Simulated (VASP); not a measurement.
# Ti (I4/mmm) in VASP: notebook

The runs below take Ti through single point, with r2SCAN.

Everything below comes from runs of VASP 6.6.1. Logs are shortened: lines on timing, memory, paths and dates and some standing lists are left out, and cuts for length are marked.

## (1) The cell of the first run

Symmetry: I4/mmm, No. 139, tetragonal system. Conventional cell: a = 3.200 Å, b = 3.200 Å, c = 3.282 Å, α = 90.00°, β = 90.00°, γ = 90.00°. Ti (site symmetry 4/mmm) has 14 Ti at 2.80 to 3.28 Å within 3.7 Å.

## (2) Single point, r2SCAN (strain -0.025 along x and y, +0.000 along z)

POSCAR

```
Ti
1.0
   -1.5999750000      1.5999750000      1.6410000000
    1.5999750000     -1.5999750000      1.6410000000
    1.5999750000      1.5999750000     -1.6410000000
Ti
1
Direct
    0.0000000000      0.0000000000      0.0000000000
```

INCAR.step1

```
SYSTEM = Ti
PREC = Accurate ; ENCUT = 520
ISMEAR = 0 ; SIGMA = 0.15
LREAL = .False. ; LASPH = .True.
NELM = 60 ; NBANDS = 12
GGA = PE ; ALGO = Normal
EDIFF = 1E-4 ; LWAVE = .True.
LCHARG = .False.
```

INCAR.step2

```
SYSTEM = Ti
PREC = Accurate ; ENCUT = 520
EDIFF = 1E-6 ; ISMEAR = 0
SIGMA = 0.15 ; LREAL = .False.
LASPH = .True. ; NELM = 60
ALGO = Normal ; ISIF = 2
LWAVE = .False. ; LCHARG = .False.
METAGGA = R2SCAN ; LMIXTAU = .True.
NBANDS = 12 ; ISTART = 1
```

KPOINTS

```
regular mesh
0
Gamma
  20 20 20
  0 0 0
```

Potentials or basis: VASP PAW PBE potentials, release 64 (Ti_sv).

The run is started by

```bash
$ cat potpaw_PBE.64/Ti_sv/POTCAR > POTCAR
$ cp INCAR.step1 INCAR
$ mpirun -np 1 vasp_std > vasp.out
$ cp INCAR.step2 INCAR
$ mpirun -np 1 vasp_std > vasp.out
```

OUTCAR:

```text
SYSTEM = Ti
   PREC = Accurate
   ENCUT = 520
   EDIFF = 1E-6
   ISMEAR = 0
   LREAL = .False.
   LASPH = .True.
   NELM = 60
   ISIF = 2
   METAGGA = R2SCAN
   ISTART = 1

 ion  position               nearest neighbor table
   1  0.000  0.000  0.000-

  LATTYP: Found a body centered tetragonal cell.
 ALAT       =     3.1999500000
 C/A-ratio  =     1.0256410256

  Lattice vectors:

 A1 = (  -1.5999750000,   1.5999750000,   1.6410000000)
 A2 = (   1.5999750000,  -1.5999750000,   1.6410000000)
 A3 = (   1.5999750000,   1.5999750000,  -1.6410000000)

Analysis of symmetry for initial positions (statically):
=====================================================================
 Subroutine PRICEL returns:
 Original cell was already a primitive cell.

 Routine SETGRP: Setting up the symmetry group for a
 body centered tetragonal supercell.

 Subroutine GETGRP returns: Found 16 space group operations
 (whereof 16 operations were pure point group operations)
 out of a pool of 16 trial point group operations.

The static configuration has the point symmetry D_4h.

Analysis of symmetry for dynamics (positions and initial velocities):
=====================================================================
 Subroutine PRICEL returns:
 Original cell was already a primitive cell.

 Routine SETGRP: Setting up the symmetry group for a
 body centered tetragonal supercell.

 Subroutine GETGRP returns: Found 16 space group operations
 (whereof 16 operations were pure point group operations)
 out of a pool of 16 trial point group operations.

The dynamic configuration has the point symmetry D_4h.

 Subroutine INISYM returns: Found 16 space group operations
 (whereof 16 operations are pure point group operations),
 and found     1 'primitive' translations

----------------------------------------------------------------------------------------

                                     Primitive cell

  volume of cell :      16.8033

  direct lattice vectors                    reciprocal lattice vectors
    -1.599975000  1.599975000  1.641000000     0.000000000  0.312504883  0.304692261
     1.599975000 -1.599975000  1.641000000     0.312504883  0.000000000  0.304692261
     1.599975000  1.599975000 -1.641000000     0.312504883  0.312504883  0.000000000

  length of vectors
     2.795124506  2.795124506  2.795124506     0.436459249  0.436459249  0.441948644

  position of ions in fractional coordinates (direct lattice)
     0.000000000  0.000000000  0.000000000

  ion indices of the primitive-cell ions
   primitive index   ion index
[... 83 lines left out ...]
   PSTRESS=    0.0 pullay stress
   NELECT =      12.0000    total number of electrons
   NUPDOWN=      -1.0000    fix difference up-down
   EMIN   =  10.00;   EMAX   =-10.00  energy-range for DOS
   EFERMI =   0.00;   METHOD = LEGACY
   ISMEAR =     0;   SIGMA  =   0.15  broadening in eV -4-tet -1-fermi 0-gaus
   EFERMI_NEDOS =   21; number of points for ismear=-14 and -15
   IALGO  =     38    algorithm
   IMIX   =      4    mixing-type and parameters
     AMIX     =   0.40;   BMIX     =  1.00
     AMIX_MAG =   1.60;   BMIX_MAG =  1.00
  volume/ion in A,a.u.               =      16.80       113.39
  Fermi-wavevector in a.u.,A,eV,Ry     =   1.463312  2.765259 29.133909  2.141282
  Thomas-Fermi vector in A             =   2.579422
   LORBIT       =      0    0 simple, 1 ext, 2 COOP (PROOUT), +10 PAW based schemes
   METAGGA = R2SCAN    functional components
   LHFCALC =     F    Hartree Fock is set to
   AEXX    =    0.0000 exact exchange contribution
   IVDW    =     0    specifies the selected vdW correction
   LEPSILON=     F    determine dielectric tensor
   LRPA    =     F    only Hartree local field effects (RPA)
 non-spin polarized calculation
 Gauss-broadening in eV      SIGMA  =   0.15
  energy-cutoff  :      520.00
  volume of cell :       16.80
 maximum number of plane-waves:       474
 NGX is ok and might be reduce to    24

 number of electron      11.9999999 magnetization

 Free energy of the ion-electron system (eV)
  ---------------------------------------------------
  ext. energy  EPLUGINS =         0.00000000
  ---------------------------------------------------
  free energy    TOTEN  =       -12.82177436 eV

  energy without entropy =      -12.79776709  energy(sigma->0) =      -12.80977073

 E-fermi :   8.4748     XC(G=0): -12.5702

 val. band max:        8.4703734880   @ k =  -0.3500   0.1500   0.0500
 cond. band min:       8.4771986684   @ k =   0.5000   0.2000  -0.0000
 fundamental gap:      0.0068251804
 Fermi energy:         8.4747843301

 k-point     1 :       0.0000    0.0000    0.0000
  band No.  band energies     occupation
      1     -50.3644      2.00000
      2     -25.1282      2.00000
      3     -25.1282      2.00000
      4     -25.1266      2.00000
      5       2.0665      2.00000
      6       9.5840      0.00000
      7       9.5840      0.00000
      8       9.7896      0.00000
      9      11.3777      0.00000
     10      11.6161      0.00000
     11      26.4795      0.00000
     12      26.9717      0.00000
[... 331 lines left out ...]
 k-point    24 :      -0.3500    0.0500    0.0000
  band No.  band energies     occupation
      1     -50.2499      2.00000
      2     -25.6990      2.00000
      3     -25.3002      2.00000
      4     -25.1377      2.00000
      5       5.0715      2.00000
      6       8.5493      0.48226
      7       8.7004      0.03339
      8      11.2175      0.00000
      9      11.7834      0.00000
     10      12.0470      0.00000
     11      20.9461      0.00000
     12      23.9477      0.00000

 [... further k-points ...]

------------------------ aborting loop because EDIFF is reached ----------------------------------------

  FORCE on cell =-STRESS in cart. coord.  units (eV):
  Direction    XX          YY          ZZ          XY          YZ          ZX
  --------------------------------------------------------------------------------------
  -------------------------------------------------------------------------------------
  Total        0.2969401      0.2969401      0.3891594      0.0000000      0.0000000      0.0000000
  in kB       28.3129090     28.3129090     37.1059144      0.0000000      0.0000000      0.0000000
  external PRESSURE =      31.2439108 kB  Pullay stress =       0.0000000 kB

 VOLUME and BASIS-vectors are now :
 -----------------------------------------------------------------------------
  energy-cutoff  :      520.00
  volume of cell :       16.80
      direct lattice vectors                 reciprocal lattice vectors
    -1.599975000  1.599975000  1.641000000     0.000000000  0.312504883  0.304692261
     1.599975000 -1.599975000  1.641000000     0.312504883  0.000000000  0.304692261
     1.599975000  1.599975000 -1.641000000     0.312504883  0.312504883  0.000000000

 POSITION                                       TOTAL-FORCE (eV/Angst)
 -----------------------------------------------------------------------------------
      0.00000      0.00000      0.00000         0.000000      0.000000     -0.000000
 -----------------------------------------------------------------------------------
    total drift:                                0.000000     -0.000000      0.000000

  FREE ENERGIE OF THE ION-ELECTRON SYSTEM (eV)
  ---------------------------------------------------
  free  energy   TOTEN  =       -12.8217743566 eV

  energy  without entropy=      -12.7977670945  energy(sigma->0) =      -12.80977073
```

OUTCAR.step1:

```text
SYSTEM = Ti
   PREC = Accurate
   ENCUT = 520
   ISMEAR = 0
   LREAL = .False.
   LASPH = .True.
   NELM = 60
[... 578 lines left out ...]
 -----------------------------------------------------------------------------------
      0.00000      0.00000      0.00000         0.000000     -0.000000      0.000000
 -----------------------------------------------------------------------------------
    total drift:                               -0.000000      0.000000      0.000000

  FREE ENERGIE OF THE ION-ELECTRON SYSTEM (eV)
  ---------------------------------------------------
  free  energy   TOTEN  =        -7.7343506308 eV

  energy  without entropy=       -7.7092919300  energy(sigma->0) =       -7.72182128
```

OSZICAR.step1:

```text
N       E                     dE             d eps       ncg     rms          rms(c)
DAV:   1     0.869183921223E+02    0.86918E+02   -0.65251E+03 15440   0.121E+03
DAV:   2    -0.444783555261E+01   -0.91366E+02   -0.89002E+02 15768   0.298E+02
DAV:   3    -0.861606960438E+01   -0.41682E+01   -0.41218E+01 20876   0.650E+01
DAV:   4    -0.870724664020E+01   -0.91177E-01   -0.91082E-01 17332   0.848E+00
DAV:   5    -0.870959712552E+01   -0.23505E-02   -0.23504E-02 17924   0.120E+00    0.852E+00
DAV:   6    -0.772586078711E+01    0.98374E+00   -0.22726E+00 16696   0.217E+01    0.221E+00
DAV:   7    -0.772290225854E+01    0.29585E-02   -0.75565E-02 18428   0.303E+00    0.129E+00
DAV:   8    -0.773383777465E+01   -0.10936E-01   -0.36879E-02 16028   0.220E+00    0.103E-01
DAV:   9    -0.773429543224E+01   -0.45766E-03   -0.30469E-03 18636   0.515E-01    0.849E-02
DAV:  10    -0.773435063084E+01   -0.55199E-04   -0.22826E-04 15996   0.171E-01
   1 F= -.77343506E+01 E0= -.77218213E+01  d E =-.250587E-01
```

Run time: 5.1 min. Hardware: 1 thread of AMD EPYC 9R45 (Zen 5), shared host; peak memory 0.21 GiB.

Results:

| Property | Result |
| --- | --- |
| Free energy | -12.8218 eV |
| Pressure | 3.1 GPa |
| Band gap on the k mesh | zero (bands 6 and 7 overlap by 1.82 eV) |

Stress tensor (GPa, compression positive):
```
2.83 0.00 0.00
0.00 2.83 0.00
0.00 0.00 3.71
```

Levels at points of the mesh, in eV from the Fermi level:
| k point | band 2 | band 3 | band 4 | band 5 | band 6 | band 7 | band 8 | band 9 | band 10 | band 11 |
| --- | --- | --- | --- | --- | --- | --- | --- | --- | --- | --- |
| (0.00, 0.00, 0.00) | -33.60 | -33.60 | -33.60 | -6.41 | 1.11 | 1.11 | 1.31 | 2.90 | 3.14 | 18.00 |
| (0.50, 0.00, 0.00) | -34.38 | -33.83 | -33.60 | -2.67 | -0.28 | 1.00 | 2.94 | 3.41 | 4.66 | 9.49 |
| (0.50, 0.50, 0.00) | -34.37 | -33.85 | -33.62 | -2.66 | -0.53 | 1.19 | 3.20 | 3.47 | 4.69 | 9.69 |
| (0.50, 0.50, 0.50) | -34.15 | -34.11 | -34.11 | -2.42 | -2.36 | 4.27 | 4.30 | 4.30 | 8.53 | 9.30 |

Caveat: the cell differs from its parent crystal (strain -0.025 along x and y, +0.000 along z); the cell stands under pressure; the PAW data sets were made with another functional, which shifts forces and pressure a little.

(Continued in part 2 of 2.)
